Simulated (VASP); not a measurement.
# P (R-3m) in VASP: relaxation of cell and atoms with PBE

Aim: the relaxation of cell and atoms of P with PBE.

All numbers are computed with VASP 6.6.1; they aren't measurements. Logs are shortened: lines on timing, memory, paths and dates and some standing lists are left out, and cuts for length are marked.

## 1. The cell of the first run

The structure is trigonal, space group R-3m (No. 166). The conventional cell has a = 3.484 Å, b = 3.484 Å, c = 9.329 Å, α = 90.00°, β = 90.00°, γ = 120.00°. Within 3.1 Å of P (site symmetry 3m) lie 6 P at 2.31 to 2.81 Å.

## 2. Relaxation of cell and atoms, PBE

File INCAR:

```
SYSTEM = P
ALGO     = Normal         ! electronic algorithm
EDIFF    = 1E-7           ! SCF threshold, eV
EDIFFG   = -0.01          ! ionic threshold
ENCUT    = 600            ! plane-wave cutoff, eV
GGA      = PE             ! functional
IBRION   = 2              ! ionic algorithm
ISIF     = 3              ! what is computed and relaxed
ISMEAR   = 0              ! smearing method
LASPH    = .True.         ! aspherical terms in the spheres
LCHARG   = .False.        ! write CHGCAR
LREAL    = .False.        ! projectors in reciprocal space
LWAVE    = .False.        ! write WAVECAR
NELM     = 100            ! most SCF steps
NSW      = 100            ! ionic steps
PREC     = Accurate       ! precision mode
SIGMA    = 0.1            ! smearing width, eV
```

File KPOINTS:

```
k-points
0
Gamma
  18 18 18
  0 0 0
```

File POSCAR:

```
P
1.0
    1.7418811377      1.0056755437      3.1095308353
   -1.7418811377      1.0056755437      3.1095308353
    0.0000000000     -2.0113510874      3.1095308353
P
2
Direct
    0.2278210901      0.2278210901      0.2278210901
    0.7721789099      0.7721789099      0.7721789099
```

Potentials or basis: VASP PAW PBE potentials, release 64 (P).

On the command line:

```console
> cat potpaw_PBE.64/P/POTCAR > POTCAR
> mpirun -np 1 vasp_std > vasp.out
```

OUTCAR:

```text
SYSTEM = P
   EDIFF = 1E-7
   EDIFFG = -0.01
   ENCUT = 600
   GGA = PE
   IBRION = 2
   ISIF = 3
   ISMEAR = 0
   LASPH = .True.
   LREAL = .False.
   NELM = 100
   NSW = 100
   PREC = Accurate

 ion  position               nearest neighbor table
   1  0.228  0.228  0.228-   2 2.31   2 2.31   2 2.31   2 2.81   2 2.81   2 2.81
   2  0.772  0.772  0.772-   1 2.31   1 2.31   1 2.31   1 2.81   1 2.81   1 2.81

  LATTYP: Found a trigonal (rhomboedric) cell.
 ALAT       =     3.7033383876
 COS(alpha) =     0.5575336636

  Lattice vectors:

 A1 = (   1.7418811377,   1.0056755437,   3.1095308353)
 A2 = (  -1.7418811377,   1.0056755437,   3.1095308353)
 A3 = (   0.0000000000,  -2.0113510874,   3.1095308353)

Analysis of symmetry for initial positions (statically):
=====================================================================
 Subroutine PRICEL returns:
 Original cell was already a primitive cell.

 Routine SETGRP: Setting up the symmetry group for a
 trigonal (rhombohedral) supercell.

 Subroutine GETGRP returns: Found 12 space group operations
 (whereof 12 operations were pure point group operations)
 out of a pool of 12 trial point group operations.

The static configuration has the point symmetry D_3d.

Analysis of symmetry for dynamics (positions and initial velocities):
=====================================================================
 Subroutine PRICEL returns:
 Original cell was already a primitive cell.

 Routine SETGRP: Setting up the symmetry group for a
 trigonal (rhombohedral) supercell.

 Subroutine GETGRP returns: Found 12 space group operations
 (whereof 12 operations were pure point group operations)
 out of a pool of 12 trial point group operations.

The dynamic configuration has the point symmetry D_3d.

 Subroutine INISYM returns: Found 12 space group operations
 (whereof 12 operations are pure point group operations),
 and found     1 'primitive' translations

----------------------------------------------------------------------------------------

                                     Primitive cell

  volume of cell :      32.6830

  direct lattice vectors                    reciprocal lattice vectors
     1.741881138  1.005675544  3.109530835     0.287045993  0.165726081  0.107197308
    -1.741881138  1.005675544  3.109530835    -0.287045993  0.165726081  0.107197308
     0.000000000 -2.011351087  3.109530835     0.000000000 -0.331452162  0.107197308

  length of vectors
     3.703338388  3.703338388  3.703338388     0.348355850  0.348355850  0.348355850

  position of ions in fractional coordinates (direct lattice)
     0.227821090  0.227821090  0.227821090
     0.772178910  0.772178910  0.772178910

  ion indices of the primitive-cell ions
   primitive index   ion index
                 1           1
                 2           2

----------------------------------------------------------------------------------------

 KPOINTS: k-points

Automatic generation of k-mesh.
 Grid dimensions read from file:
 generate k-points for:   18   18   18

 Generating k-lattice:

  Cartesian coordinates                     Fractional coordinates (reciprocal lattice)
     0.015947000  0.009207005  0.005955406     0.055555556  0.000000000  0.000000000
    -0.015947000  0.009207005  0.005955406     0.000000000  0.055555556  0.000000000
     0.000000000 -0.018414009  0.005955406     0.000000000  0.000000000  0.055555556

  Length of vectors
     0.019353103  0.019353103  0.019353103

  Shift w.r.t. Gamma in fractional coordinates (k-lattice)
     0.000000000  0.000000000  0.000000000

 Subroutine IBZKPT returns following result:
 ===========================================

 Found    580 irreducible k-points:

 Following reciprocal coordinates:
            Coordinates               Weight
  0.000000  0.000000  0.000000      1.000000
  0.055556  0.000000 -0.000000      6.000000
  0.111111  0.000000 -0.000000      6.000000
  0.166667  0.000000 -0.000000      6.000000
  0.222222  0.000000 -0.000000      6.000000
  0.277778  0.000000  0.000000      6.000000
[... 16 lines left out ...]
 -0.277778  0.055556  0.000000     12.000000
 -0.222222  0.055556  0.000000     12.000000
 [... further k-points ...]
   k-points           NKPTS =    580   k-points in BZ     NKDIM =    580   number of bands    NBANDS=      9
   number of dos      NEDOS =    301   number of ions     NIONS =      2
   total plane-waves  NPLWV =  27000
   dimension x,y,z NGX =    30 NGY =   30 NGZ =   30
   dimension x,y,z NGXF=    60 NGYF=   60 NGZF=   60
   ions per type =               2
   NGX,Y,Z   is equivalent  to a cutoff of  13.47, 13.47, 13.47 a.u.
   NGXF,Y,Z  is equivalent  to a cutoff of  26.93, 26.93, 26.93 a.u.
 SYSTEM =  P
   PREC   = accura    normal or accurate (medium, high low for compatibility)
   ISTART =      0    job   : 0-new  1-cont  2-samecut
   ICHARG =      2    charge: 1-file 2-atom 10-const
   ISPIN  =      1    spin polarized calculation?
   LNONCOLLINEAR =      F non collinear calculations
   LSORBIT =      F    spin-orbit coupling
   LASPH  =      T    aspherical Exc in radial PAW
   ENCUT  =  600.0 eV  44.10 Ry    6.64 a.u.   7.40  7.40  7.40*2*pi/ulx,y,z
   NELM   =    100;   NELMIN=  2; NELMDL= -5     # of ELM steps
   EDIFF  = 0.1E-06   stopping-criterion for ELM
   LREAL  =      F    real-space projection
   EDIFFG = -.1E-01   stopping-criterion for IOM
   NSW    =    100    number of steps for IOM
   IBRION =      2    ionic relax: 0-MD 1-quasi-New 2-CG
   NFREE  =      1    steps in history (QN), initial steepest desc. (CG)
   ISIF   =      3    stress and relaxation
   ISYM   =      2    0-nonsym 1-usesym 2-fastsym
   POTIM  = 0.5000    time-step for ionic-motion
   TEBEG  =    0.0;   TEEND  =   0.0 temperature during run
   PSTRESS=    0.0 pullay stress
   NELECT =      10.0000    total number of electrons
   NUPDOWN=      -1.0000    fix difference up-down
   EMIN   =  10.00;   EMAX   =-10.00  energy-range for DOS
   EFERMI =   0.00;   METHOD = LEGACY
   ISMEAR =     0;   SIGMA  =   0.10  broadening in eV -4-tet -1-fermi 0-gaus
   EFERMI_NEDOS =   21; number of points for ismear=-14 and -15
   IALGO  =     38    algorithm
   IMIX   =      4    mixing-type and parameters
     AMIX     =   0.40;   BMIX     =  1.00
     AMIX_MAG =   1.60;   BMIX_MAG =  1.00
  volume/ion in A,a.u.               =      16.34       110.28
  Fermi-wavevector in a.u.,A,eV,Ry     =   1.103149  2.084648 16.557429  1.216937
  Thomas-Fermi vector in A             =   2.239602
   LORBIT       =      0    0 simple, 1 ext, 2 COOP (PROOUT), +10 PAW based schemes
   GGA     = PE    functional components
   LHFCALC =     F    Hartree Fock is set to
   AEXX    =    0.0000 exact exchange contribution
   IVDW    =     0    specifies the selected vdW correction
   LEPSILON=     F    determine dielectric tensor
   LRPA    =     F    only Hartree local field effects (RPA)
 conjugate gradient relaxation of ions
 non-spin polarized calculation
 Gauss-broadening in eV      SIGMA  =   0.10
  energy-cutoff  :      600.00
  volume of cell :       32.68
 maximum number of plane-waves:      1105
 NGX is ok and might be reduce to    30

--------------------------------------- Ionic step        1  -------------------------------------------

 number of electron      10.0000000 magnetization

 Free energy of the ion-electron system (eV)
  ---------------------------------------------------
  ext. energy  EPLUGINS =         0.00000000
  ---------------------------------------------------
  free energy    TOTEN  =       -10.65018436 eV

  energy without entropy =      -10.64888919  energy(sigma->0) =      -10.64953678

------------------------ aborting loop because EDIFF is reached ----------------------------------------

  FORCE on cell =-STRESS in cart. coord.  units (eV):
  Direction    XX          YY          ZZ          XY          YZ          ZX
  --------------------------------------------------------------------------------------
  -------------------------------------------------------------------------------------
  Total       -0.0861225     -0.0861225     -0.0502085      0.0000000     -0.0000000      0.0000000
  in kB       -4.2218683     -4.2218683     -2.4613030      0.0000000     -0.0000000      0.0000000
  external PRESSURE =      -3.6350132 kB  Pullay stress =       0.0000000 kB

 VOLUME and BASIS-vectors are now :
 -----------------------------------------------------------------------------
  energy-cutoff  :      600.00
  volume of cell :       32.68
      direct lattice vectors                 reciprocal lattice vectors
     1.741881138  1.005675544  3.109530835     0.287045993  0.165726081  0.107197308
    -1.741881138  1.005675544  3.109530835    -0.287045993  0.165726081  0.107197308
     0.000000000 -2.011351087  3.109530835     0.000000000 -0.331452162  0.107197308
[... 181 lines left out ...]
 POSITION                                       TOTAL-FORCE (eV/Angst)
 -----------------------------------------------------------------------------------
      0.00000      0.00000      2.12078        -0.000000      0.000000     -0.009983
      0.00000      0.00000      7.14567         0.000000     -0.000000      0.009983
 -----------------------------------------------------------------------------------
    total drift:                               -0.000000     -0.000000      0.000000

  FREE ENERGIE OF THE ION-ELECTRON SYSTEM (eV)
  ---------------------------------------------------
  free  energy   TOTEN  =       -10.6512485790 eV

  energy  without entropy=      -10.6498086879  energy(sigma->0) =      -10.65052863

--------------------------------------- Ionic step        7  -------------------------------------------

 number of electron      10.0000000 magnetization

 Free energy of the ion-electron system (eV)
  ---------------------------------------------------
  ext. energy  EPLUGINS =         0.00000000
  ---------------------------------------------------
  free energy    TOTEN  =       -10.65130342 eV

  energy without entropy =      -10.64991432  energy(sigma->0) =      -10.65060887

 E-fermi :   8.9599     XC(G=0): -10.7714

 val. band max:        8.9587001223   @ k =  -0.4444   0.0556   0.0000
 cond. band min:       8.9654174475   @ k =   0.5000   0.4444   0.3889
 fundamental gap:      0.0067173252
 Fermi energy:         8.9599094402

 k-point     1 :       0.0000    0.0000    0.0000
  band No.  band energies     occupation
      1      -7.4782      2.00000
      2       5.5065      2.00000
      3       5.9667      2.00000
      4       6.0840      2.00000
      5       6.0840      2.00000
      6      10.4875      0.00000
      7      11.7377      0.00000
      8      11.7377      0.00000
      9      14.6031      0.00000

 k-point     2 :       0.0556    0.0000   -0.0000
  band No.  band energies     occupation
      1      -7.4286      2.00000
      2       4.8472      2.00000
      3       5.9603      2.00000
      4       6.0495      2.00000
      5       6.5353      2.00000
      6      10.6214      0.00000
      7      11.7139      0.00000
      8      11.7184      0.00000
      9      14.2939      0.00000
[... 253 lines left out ...]
 k-point    24 :      -0.2222    0.0556    0.0000
  band No.  band energies     occupation
      1      -6.4959      2.00000
      2       1.2116      2.00000
      3       5.1581      2.00000
      4       6.1676      2.00000
      5       7.5424      2.00000
      6      10.1216      0.00000
      7      10.3310      0.00000
      8      11.2854      0.00000
      9      14.1334      0.00000

 [... further k-points ...]
[... 5 lines left out ...]
  --------------------------------------------------------------------------------------
  -------------------------------------------------------------------------------------
  Total        0.0005888      0.0005888      0.0017758      0.0000000     -0.0000000      0.0000000
  in kB        0.0292720      0.0292720      0.0882849      0.0000000     -0.0000000      0.0000000
  external PRESSURE =       0.0489430 kB  Pullay stress =       0.0000000 kB

 VOLUME and BASIS-vectors are now :
 -----------------------------------------------------------------------------
  energy-cutoff  :      600.00
  volume of cell :       32.23
      direct lattice vectors                 reciprocal lattice vectors
     1.738439959  1.003688778  3.078353732     0.287614190  0.166054130  0.108282986
    -1.738439959  1.003688778  3.078353732    -0.287614190  0.166054130  0.108282986
     0.000000000 -2.007377556  3.078353732     0.000000000 -0.332108260  0.108282986

 POSITION                                       TOTAL-FORCE (eV/Angst)
 -----------------------------------------------------------------------------------
      0.00000      0.00000      2.11464        -0.000000      0.000000     -0.001835
      0.00000      0.00000      7.12042         0.000000      0.000000      0.001835
 -----------------------------------------------------------------------------------
    total drift:                                0.000000      0.000000     -0.000000

  FREE ENERGIE OF THE ION-ELECTRON SYSTEM (eV)
  ---------------------------------------------------
  free  energy   TOTEN  =       -10.6513034234 eV

  energy  without entropy=      -10.6499143241  energy(sigma->0) =      -10.65060887

 reached required accuracy - stopping structural energy minimisation
```

It took 19 min on 1 thread of Intel Xeon 8259CL, shared host; peak memory 0.32 GiB.

What came out:

- Free energy: -10.6513 eV
- Relaxed volume: 16.11 Å³/atom
- Relaxed cell: a = 3.675 Å, b = 3.675 Å, c = 3.675 Å, α = 56.46°, β = 56.46°, γ = 56.46°
- Space group after relaxing (to 0.1 Å): R-3m (No. 166)
- Energy gained by relaxing: 0.6 meV/atom
- Ionic steps: 7
- Pressure after relaxing: 0.0 GPa
- Band gap on the k mesh: zero (bands 5 and 6 overlap by 0.78 eV)

The path:
```
step  energy change (eV)  largest force (eV/Å)  pressure (GPa)  volume (Å³)
   1              0.0000                0.0665           -0.36        32.68
   2             -0.0006                0.0455           -0.09        32.51
   3             -0.0007                0.0304            0.13        32.37
   4             -0.0009                0.0150           -0.13        32.38
   5             -0.0009                0.0172           -0.14        32.38
   6             -0.0011                0.0100           -0.07        32.31
   7             -0.0011                0.0018            0.00        32.23
```

Final structure:
```yaml
crystal:
  lattice:
    - [1.73844, 1.00369, 3.07835]
    - [-1.73844, 1.00369, 3.07835]
    - [0.00000, -2.00738, 3.07835]
  atoms:
    - { symbol: P, position: [0.22898, 0.22898, 0.22898] }
    - { symbol: P, position: [0.77102, 0.77102, 0.77102] }
```

Levels at points of the mesh, in eV from the Fermi level:
```
           k point  band 2  band 3  band 4  band 5  band 6  band 7  band 8  band 9
(0.00, 0.00, 0.00)   -3.45   -2.99   -2.88   -2.88    1.53    2.78    2.78    5.64
(0.50, 0.00, 0.00)  -11.93   -3.66   -3.16   -0.74   -0.12    0.32    0.33    9.21
(0.50, 0.50, 0.00)   -9.87   -6.93   -5.43   -5.37    0.20    6.22    7.39    8.47
(0.50, 0.50, 0.50)  -10.98   -2.76   -2.76   -0.31   -0.31    0.04    2.13    8.94
```
